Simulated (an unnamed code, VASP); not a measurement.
**Cd3Se in VASP and in the unnamed code**

```xyz
4
Lattice="-2.0273 2.0273 6.0462 2.0273 -2.0273 6.0462 2.0273 2.0273 -6.0462" Properties=species:S:1:pos:R:3 pbc="T T T"
Cd    0.0000    0.0000    6.0462
Cd    2.0273    0.0000    3.0231
Cd    0.0000    2.0273    3.0231
Se    0.0000    0.0000    0.0000
```

Change from the starting cell: volume scaled by 0.98.

Alike in both runs: task single point; functional LDA; k mesh 9 × 9 × 9; occupations fermi-dirac, width 0.05 eV; no spin polarisation.

|  | VASP | unnamed code |
| --- | --- | --- |
| version | VASP 6.6.1 | unnamed code |
| potentials or method | VASP PAW LDA potentials, release 64 (Cd, Se), cutoff 520 eV | all-electron LAPW, scalar-relativistic |

The unnamed code gave:

```
gap on the k mesh at the Fermi level (eV)                     : none
pressure (GPa)                                                : -5.0
traceless stress, the component that is largest in VASP (GPa) : 2.26
```

Problem. Which values does VASP return?

Solution. gap on the k mesh at the Fermi level (eV): none; pressure (GPa): -4.7; traceless stress, the component that is largest in VASP (GPa): 2.04.

LDA's correlation is that of Perdew and Zunger in VASP and of Perdew and Wang (1992) in the unnamed code. A gap of «none» marks a metal or a gap that the smearing closes. The unnamed code ran all-electron here, and VASP with PAW potentials.

Time and hardware:

- unnamed code: 11 s of wall time on 2 threads of an AMD EPYC 9R45 (Zen 5), started by `dft run input.yaml --threads 2 --pin off --max-ram 8192MiB --backend cpu --events-out ev --progress --plain --runs-dir out`.

Each time is that of a single run on a host shared with other jobs, which can slow it. A run may also have computed things that aren't shown. The unnamed code was a development build. These times show the scale of the cost.
